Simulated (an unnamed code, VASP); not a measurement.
One calculation of OsIF, two programs

The input POSCAR:

```
OsIF
1.0
    3.7703200704      0.0000000000      0.0000000000
   -1.8851600352      3.2651929614      0.0000000000
    0.0000000000      0.0000000000     29.5274035552
Os F I
1 1 1
Direct
    0.0000000000      0.0000000000      0.3078526669
    0.3333333333      0.6666666667      0.3413672788
    0.6666666667      0.3333333333      0.2651848698
```

The input INCAR.step1:

```
  ALGO = Normal
  DIPOL = 0.5 0.5 0.305
  EDIFF = 1E-4
  ENCUT = 520
  GGA = PE
  IDIPOL = 3
  ISMEAR = 0
  LASPH = T
  LCHARG = F
  LDIPOL = T
  LREAL = F
  LWAVE = T
  NBANDS = 18
  NELM = 80
  PREC = Accurate
  SIGMA = 0.01
```

File INCAR.step2:

```
  ALGO = Normal
  DIPOL = 0.5 0.5 0.305
  EDIFF = 1E-6
  ENCUT = 520
  IDIPOL = 3
  ISIF = 2
  ISMEAR = 0
  ISTART = 1
  LASPH = T
  LCHARG = F
  LDIPOL = T
  LMIXTAU = T
  LREAL = F
  LWAVE = F
  METAGGA = R2SCAN
  NBANDS = 18
  NELM = 80
  PREC = Accurate
  SIGMA = 0.01
```

Contents of KPOINTS:

```
k-points
0
Gamma
  12 12 1
```

Input for the unnamed code:

```yaml
crystal:
  lattice:
    - [3.7703200704, 0.0, 0.0]
    - [-1.8851600352, 3.2651929614, 0.0]
    - [0.0, 0.0, 29.5274035552]
  atoms:
    - { symbol: Os, position: [0.0, 0.0, 0.3078526669] }
    - { symbol: F, position: [0.3333333333, 0.6666666667, 0.3413672788] }
    - { symbol: I, position: [0.6666666667, 0.3333333333, 0.2651848698] }
  periodic: [true, true, false]
kpoints:
  mp_grid: { grid: [12, 12, 1] }
  band_path:
    path:
      - [0.0, 0.0, 0.0]
      - [0.5, 0.0, 0.0]
      - [0.3333333333, 0.3333333333, 0.0]
      - [-0.083333, 0.166667, 0.0]
      - [0.25, 0.25, 0.0]
    npoints: 1
hamiltonian:
  xc: r2scan
scf:
  occupations: { method: fixed }
  n_extra_bands: 4
output:
  forces: true
  stress: true
  eigenvalues: true
```

Alike in both runs: task single point; functional r2SCAN; k mesh 12 × 12 × 1; no spin polarisation.

|  | VASP | unnamed code |
| --- | --- | --- |
| version | VASP 6.6.1 | unnamed code |
| potentials or method | VASP PAW PBE potentials, release 64 (Os, F, I) | plane waves, PAW |
| plane-wave cutoff (eV) | 520 | 500 |
| occupations | gaussian, width 0.01 eV | fixed |
| valence electrons in the cell | 22 | 40 |

The unnamed code gave:

| Property | Result |
| --- | --- |
| gap on the k mesh at the Fermi level (eV) | 1.69 |
| rms of the force components (eV/Å) | 0.001 |

Question: Estimate VASP's values.

Answer: gap on the k mesh at the Fermi level (eV): 1.67; rms of the force components (eV/Å): 0.012.

VASP's potentials were made for PBE, not for r2SCAN. Atom by atom the forces differ by 0.012 eV/Å (rms over components). VASP's potentials hold 22 valence electrons a cell and the unnamed code's 40, so a difference there can come from the potentials and not from the codes.

Neither program's run includes spin-orbit coupling.

How long it took:

|  | unnamed code | VASP |
| --- | --- | --- |
| wall time | 27 s | not given |
| run on | 2 threads | 1 core |
| processor | Arm Neoverse V1 | Intel Xeon Platinum 8259CL (Skylake/Cascade Lake) |
| launch command | `dft run input.yaml --threads 2 --pin off --max-ram 2764MiB --backend cpu --events-out ev --progress --plain --runs-dir out` | `mpirun -np 1 vasp_std > vasp.out` |

Each run was timed once on a shared host, so it is rough. A time includes anything else that the run computed. The unnamed code was a development build.
